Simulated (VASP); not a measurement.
# RbBr (Fm-3m) in VASP: notebook

RbBr is run at these levels: LDA, PBE; tasks: single point.

Program: VASP 6.6.1. These are calculated values, not measurements. Logs are shortened: lines on timing, memory, paths and dates and some standing lists are left out, and cuts for length are marked.

### 1 The cell of the first run

It takes space group Fm-3m (No. 225, cubic). The conventional cell has a = 6.944 Å, b = 6.944 Å, c = 6.944 Å, α = 90.00°, β = 90.00°, γ = 90.00°. Within 4.6 Å of Rb (site symmetry m-3m) lie 6 Br at 3.47 Å. Within 4.6 Å of Br (site symmetry m-3m) lie 6 Rb at 3.47 Å.

### 2 Single point, LDA

INCAR

```
SYSTEM = RbBr
ALGO = Normal
EDIFF = 1E-6
ENCUT = 500
GGA = CA
GGA_COMPAT = .FALSE.
ISIF = 2
ISMEAR = -1
LASPH = .TRUE.
LCHARG = .FALSE.
LREAL = .FALSE.
LWAVE = .FALSE.
NBANDS = 15
NELM = 120
PREC = Accurate
SIGMA = 0.05
```

KPOINTS

```
k-points
0
G
  7 7 7
  0 0 0
```

POSCAR

```
RbBr
1.0
    0.0000000000      3.4720972769      3.4720972769
    3.4720972769      0.0000000000      3.4720972769
    3.4720972769      3.4720972769      0.0000000000
Rb Br
1 1
Direct
    0.0000000000      0.0000000000      0.0000000000
    0.5000000000      0.5000000000      0.5000000000
```

Potentials or basis: VASP PAW LDA potentials, release 64 (Rb_sv, Br).

On the command line:

```bash
$ cat potpaw_LDA.64/Rb_sv/POTCAR potpaw_LDA.64/Br/POTCAR > POTCAR
$ mpirun -np 1 vasp_std > vasp.out
```

OUTCAR:

```text
SYSTEM = RbBr
   EDIFF = 1E-6
   ENCUT = 500
   GGA = CA
   ISIF = 2
   ISMEAR = -1
   LASPH = .TRUE.
   LREAL = .FALSE.
   NELM = 120
   PREC = Accurate

 ion  position               nearest neighbor table
   1  0.000  0.000  0.000-   2 3.47   2 3.47   2 3.47   2 3.47   2 3.47   2 3.47
   2  0.500  0.500  0.500-   1 3.47   1 3.47   1 3.47   1 3.47   1 3.47   1 3.47

  LATTYP: Found a face centered cubic cell.
 ALAT       =     6.9441945538

  Lattice vectors:

 A1 = (   0.0000000000,   3.4720972769,   3.4720972769)
 A2 = (   3.4720972769,   0.0000000000,   3.4720972769)
 A3 = (   3.4720972769,   3.4720972769,   0.0000000000)

Analysis of symmetry for initial positions (statically):
=====================================================================
 Subroutine PRICEL returns:
 Original cell was already a primitive cell.

 Routine SETGRP: Setting up the symmetry group for a
 face centered cubic supercell.

 Subroutine GETGRP returns: Found 48 space group operations
 (whereof 48 operations were pure point group operations)
 out of a pool of 48 trial point group operations.

The static configuration has the point symmetry O_h .

Analysis of symmetry for dynamics (positions and initial velocities):
=====================================================================
 Subroutine PRICEL returns:
 Original cell was already a primitive cell.

 Routine SETGRP: Setting up the symmetry group for a
 face centered cubic supercell.

 Subroutine GETGRP returns: Found 48 space group operations
 (whereof 48 operations were pure point group operations)
 out of a pool of 48 trial point group operations.

The dynamic configuration has the point symmetry O_h .

 Subroutine INISYM returns: Found 48 space group operations
 (whereof 48 operations are pure point group operations),
 and found     1 'primitive' translations

----------------------------------------------------------------------------------------

                                     Primitive cell

  volume of cell :      83.7155

  direct lattice vectors                    reciprocal lattice vectors
     0.000000000  3.472097277  3.472097277    -0.144005182  0.144005182  0.144005182
     3.472097277  0.000000000  3.472097277     0.144005182 -0.144005182  0.144005182
     3.472097277  3.472097277  0.000000000     0.144005182  0.144005182 -0.144005182

  length of vectors
     4.910287059  4.910287059  4.910287059     0.249424292  0.249424292  0.249424292

  position of ions in fractional coordinates (direct lattice)
     0.000000000  0.000000000  0.000000000
     0.500000000  0.500000000  0.500000000

  ion indices of the primitive-cell ions
   primitive index   ion index
                 1           1
                 2           2

----------------------------------------------------------------------------------------

 KPOINTS: k-points

Automatic generation of k-mesh.
 Grid dimensions read from file:
 generate k-points for:    7    7    7

 Generating k-lattice:

  Cartesian coordinates                     Fractional coordinates (reciprocal lattice)
    -0.020572169  0.020572169  0.020572169     0.142857143  0.000000000  0.000000000
     0.020572169 -0.020572169  0.020572169     0.000000000  0.142857143  0.000000000
     0.020572169  0.020572169 -0.020572169     0.000000000  0.000000000  0.142857143

  Length of vectors
     0.035632042  0.035632042  0.035632042

  Shift w.r.t. Gamma in fractional coordinates (k-lattice)
     0.000000000  0.000000000  0.000000000

 Subroutine IBZKPT returns following result:
 ===========================================

 Found     20 irreducible k-points:

 Following reciprocal coordinates:
            Coordinates               Weight
  0.000000  0.000000  0.000000      1.000000
  0.142857  0.000000  0.000000      8.000000
  0.285714  0.000000  0.000000      8.000000
  0.428571  0.000000  0.000000      8.000000
  0.142857  0.142857  0.000000      6.000000
  0.285714  0.142857  0.000000     24.000000
[... 12 lines left out ...]
 -0.428571  0.428571  0.142857     24.000000
 -0.285714  0.428571  0.142857     24.000000
   k-points           NKPTS =     20   k-points in BZ     NKDIM =     20   number of bands    NBANDS=     15
   number of dos      NEDOS =    301   number of ions     NIONS =      2
   total plane-waves  NPLWV =  46656
   dimension x,y,z NGX =    36 NGY =   36 NGZ =   36
   dimension x,y,z NGXF=    72 NGYF=   72 NGZF=   72
   ions per type =               1   1
   NGX,Y,Z   is equivalent  to a cutoff of  12.19, 12.19, 12.19 a.u.
   NGXF,Y,Z  is equivalent  to a cutoff of  24.38, 24.38, 24.38 a.u.
 SYSTEM =  RbBr
   PREC   = accura    normal or accurate (medium, high low for compatibility)
   ISTART =      0    job   : 0-new  1-cont  2-samecut
   ICHARG =      2    charge: 1-file 2-atom 10-const
   ISPIN  =      1    spin polarized calculation?
   LNONCOLLINEAR =      F non collinear calculations
   LSORBIT =      F    spin-orbit coupling
   LASPH  =      T    aspherical Exc in radial PAW
   ENCUT  =  500.0 eV  36.75 Ry    6.06 a.u.   8.95  8.95  8.95*2*pi/ulx,y,z
   NELM   =    120;   NELMIN=  2; NELMDL= -5     # of ELM steps
   EDIFF  = 0.1E-05   stopping-criterion for ELM
   LREAL  =      F    real-space projection
   EDIFFG = 0.1E-04   stopping-criterion for IOM
   NSW    =      0    number of steps for IOM
   IBRION =     -1    ionic relax: 0-MD 1-quasi-New 2-CG
   NFREE  =      0    steps in history (QN), initial steepest desc. (CG)
   ISIF   =      2    stress and relaxation
   ISYM   =      2    0-nonsym 1-usesym 2-fastsym
   POTIM  = 0.5000    time-step for ionic-motion
   TEBEG  =    0.0;   TEEND  =   0.0 temperature during run
   PSTRESS=    0.0 pullay stress
   NELECT =      16.0000    total number of electrons
   NUPDOWN=      -1.0000    fix difference up-down
   EMIN   =  10.00;   EMAX   =-10.00  energy-range for DOS
   EFERMI =   0.00;   METHOD = LEGACY
   ISMEAR =    -1;   SIGMA  =   0.05  broadening in eV -4-tet -1-fermi 0-gaus
   EFERMI_NEDOS =   21; number of points for ismear=-14 and -15
   IALGO  =     38    algorithm
   IMIX   =      4    mixing-type and parameters
     AMIX     =   0.40;   BMIX     =  1.00
     AMIX_MAG =   1.60;   BMIX_MAG =  1.00
  volume/ion in A,a.u.               =      41.86       282.47
  Fermi-wavevector in a.u.,A,eV,Ry     =   0.943003  1.782017 12.099037  0.889254
  Thomas-Fermi vector in A             =   2.070667
   LORBIT       =      0    0 simple, 1 ext, 2 COOP (PROOUT), +10 PAW based schemes
   GGA     = CA    functional components
   LHFCALC =     F    Hartree Fock is set to
   AEXX    =    0.0000 exact exchange contribution
   IVDW    =     0    specifies the selected vdW correction
   LEPSILON=     F    determine dielectric tensor
   LRPA    =     F    only Hartree local field effects (RPA)
 non-spin polarized calculation
  energy-cutoff  :      500.00
  volume of cell :       83.72
 maximum number of plane-waves:      2141
   NGX = 17   NGY = 17   NGZ = 17

 number of electron      15.9999998 magnetization

 Free energy of the ion-electron system (eV)
  ---------------------------------------------------
  ext. energy  EPLUGINS =         0.00000000
  ---------------------------------------------------
  free energy    TOTEN  =        -6.66619020 eV

  energy without entropy =       -6.66619020  energy(sigma->0) =       -6.66619020

 E-fermi :  -0.9419     XC(G=0):  -7.5838

 val. band max:       -2.1025473030   @ k =   0.0000   0.0000   0.0000
 cond. band min:       1.7662114938   @ k =   0.0000   0.0000   0.0000
 fundamental gap:      3.8687587967
 Fermi energy:        -0.9418857593

 k-point     1 :       0.0000    0.0000    0.0000
  band No.  band energies     occupation
      1     -26.4544      2.00000
      2     -14.2747      2.00000
      3     -10.5928      2.00000
      4     -10.5928      2.00000
      5     -10.5928      2.00000
      6      -2.1025      2.00000
      7      -2.1025      2.00000
      8      -2.1025      2.00000
      9       1.7662      0.00000
     10       4.9148      0.00000
     11       4.9148      0.00000
     12       4.9148      0.00000
     13       5.8301      0.00000
     14       5.8301      0.00000
     15       8.3642      0.00000

 k-point     2 :       0.1429    0.0000    0.0000
  band No.  band energies     occupation
      1     -26.4529      2.00000
      2     -14.2810      2.00000
      3     -10.5944      2.00000
      4     -10.5944      2.00000
      5     -10.5868      2.00000
      6      -2.3427      2.00000
      7      -2.1712      2.00000
      8      -2.1712      2.00000
      9       2.2490      0.00000
     10       4.7773      0.00000
     11       5.1504      0.00000
     12       5.1504      0.00000
     13       6.1156      0.00000
     14       6.1156      0.00000
     15       9.1216      0.00000

 k-point     3 :       0.2857    0.0000    0.0000
  band No.  band energies     occupation
      1     -26.4494      2.00000
      2     -14.2949      2.00000
      3     -10.5979      2.00000
      4     -10.5979      2.00000
      5     -10.5735      2.00000
      6      -2.7733      2.00000
      7      -2.3172      2.00000
      8      -2.3172      2.00000
      9       3.3063      0.00000
     10       4.7510      0.00000
     11       5.8193      0.00000
     12       5.8193      0.00000
     13       6.8682      0.00000
     14       6.8682      0.00000
     15       9.4590      0.00000

 k-point     4 :       0.4286    0.0000    0.0000
  band No.  band energies     occupation
      1     -26.4466      2.00000
      2     -14.3060      2.00000
      3     -10.6006      2.00000
      4     -10.6006      2.00000
      5     -10.5629      2.00000
      6      -3.0549      2.00000
      7      -2.4270      2.00000
      8      -2.4270      2.00000
      9       4.1466      0.00000
     10       5.0737      0.00000
     11       6.7625      0.00000
     12       6.7625      0.00000
     13       7.6311      0.00000
     14       7.6311      0.00000
     15       8.3770      0.00000
[... 235 lines left out ...]
 k-point    18 :      -0.4286    0.2857    0.1429
  band No.  band energies     occupation
      1     -26.4451      2.00000
      2     -14.2722      2.00000
      3     -10.6690      2.00000
      4     -10.6517      2.00000
      5     -10.5831      2.00000
      6      -2.8198      2.00000
      7      -2.4479      2.00000
      8      -2.3989      2.00000
      9       4.3921      0.00000
     10       4.7343      0.00000
     11       6.1337      0.00000
     12       6.6838      0.00000
     13       7.3541      0.00000
     14       7.9561      0.00000
     15       8.5433      0.00000

 k-point    19 :      -0.4286    0.4286    0.1429
  band No.  band energies     occupation
      1     -26.4443      2.00000
      2     -14.2453      2.00000
      3     -10.7215      2.00000
      4     -10.6753      2.00000
      5     -10.6094      2.00000
      6      -2.6270      2.00000
      7      -2.4293      2.00000
      8      -2.3434      2.00000
      9       3.7848      0.00000
     10       4.8414      0.00000
     11       5.9526      0.00000
     12       6.7820      0.00000
     13       7.3461      0.00000
     14       8.1275      0.00000
     15       8.5940      0.00000

 k-point    20 :      -0.2857    0.4286    0.1429
  band No.  band energies     occupation
      1     -26.4440      2.00000
      2     -14.2521      2.00000
      3     -10.7181      2.00000
      4     -10.6817      2.00000
      5     -10.5859      2.00000
      6      -2.6384      2.00000
      7      -2.4864      2.00000
      8      -2.4167      2.00000
      9       4.3481      0.00000
     10       5.0064      0.00000
     11       5.7500      0.00000
     12       6.1659      0.00000
     13       7.9537      0.00000
     14       8.1314      0.00000
     15       8.8281      0.00000

------------------------ aborting loop because EDIFF is reached ----------------------------------------

  FORCE on cell =-STRESS in cart. coord.  units (eV):
  Direction    XX          YY          ZZ          XY          YZ          ZX
  --------------------------------------------------------------------------------------
  -------------------------------------------------------------------------------------
  Total       -0.8427733     -0.8427733     -0.8427733      0.0000000      0.0000000      0.0000000
  in kB      -16.1293070    -16.1293070    -16.1293070      0.0000000      0.0000000      0.0000000
  external PRESSURE =     -16.1293070 kB  Pullay stress =       0.0000000 kB

 VOLUME and BASIS-vectors are now :
 -----------------------------------------------------------------------------
  energy-cutoff  :      500.00
  volume of cell :       83.72
      direct lattice vectors                 reciprocal lattice vectors
     0.000000000  3.472097277  3.472097277    -0.144005182  0.144005182  0.144005182
     3.472097277  0.000000000  3.472097277     0.144005182 -0.144005182  0.144005182
     3.472097277  3.472097277  0.000000000     0.144005182  0.144005182 -0.144005182

 POSITION                                       TOTAL-FORCE (eV/Angst)
 -----------------------------------------------------------------------------------
      0.00000      0.00000      0.00000        -0.000000      0.000000     -0.000000
      3.47210      3.47210      3.47210         0.000000     -0.000000      0.000000
 -----------------------------------------------------------------------------------
    total drift:                                0.000000      0.000000      0.000000

  FREE ENERGIE OF THE ION-ELECTRON SYSTEM (eV)
  ---------------------------------------------------
  free  energy   TOTEN  =        -6.6661902039 eV

  energy  without entropy=       -6.6661902038  energy(sigma->0) =       -6.66619020
```

Run time: 35 s. Hardware: 1 thread of Intel Xeon Platinum 8375C at 2.90GHz (Ice Lake), shared host; peak memory 0.17 GiB.

Results:

```yaml
Free_energy: -6.6662 eV
Pressure: -1.6 GPa
Band_gap_on_the_k_mesh: 3.87 eV
```

Levels at points of the mesh, in eV from the valence-band top:
| k point | band 4 | band 5 | band 6 | band 7 | band 8 | band 9 | band 10 | band 11 | band 12 | band 13 |
| --- | --- | --- | --- | --- | --- | --- | --- | --- | --- | --- |
| (0.00, 0.00, 0.00) | -8.49 | -8.49 | 0.00 | 0.00 | 0.00 | 3.87 | 7.02 | 7.02 | 7.02 | 7.93 |

Caveat: an odd mesh through Γ misses points on the zone boundary, where band edges can lie.

### 3 Single point, PBE

INCAR

```
SYSTEM = RbBr
PREC = Accurate ; ENCUT = 500
EDIFF = 1E-6 ; ISMEAR = -1
SIGMA = 0.05 ; LREAL = .False.
LASPH = .True. ; NELM = 120
ALGO = Normal ; ISIF = 2
LWAVE = .False. ; LCHARG = .False.
GGA = PE ; NBANDS = 15
GGA_COMPAT = .False.
```

KPOINTS

```
Automatic mesh
0
Gamma
  7 7 7
  0 0 0
```

POSCAR is that of step 2.

Potentials or basis: VASP PAW PBE potentials, release 64 (Rb_sv, Br).

On the command line:

```bash
$ cat potpaw_PBE.64/Rb_sv/POTCAR potpaw_PBE.64/Br/POTCAR > POTCAR
$ mpirun -np 1 vasp_std > vasp.out
```

It took 43 s on 1 thread of Intel Xeon Platinum 8375C at 2.90GHz (Ice Lake), shared host; peak memory 0.2 GiB.

Results (log left out):

```yaml
Free_energy: -6.1118 eV
Pressure: 0.4 GPa
Band_gap_on_the_k_mesh: 4.26 eV
```

Levels at points of the mesh, in eV from the valence-band top:
```csv
k point,band 6,band 7,band 8,band 9,band 10,band 11
"(0.00, 0.00, 0.00)",0.00,0.00,0.00,4.26,7.27,7.27
```

Caveat: an odd mesh through Γ misses points on the zone boundary, where band edges can lie.
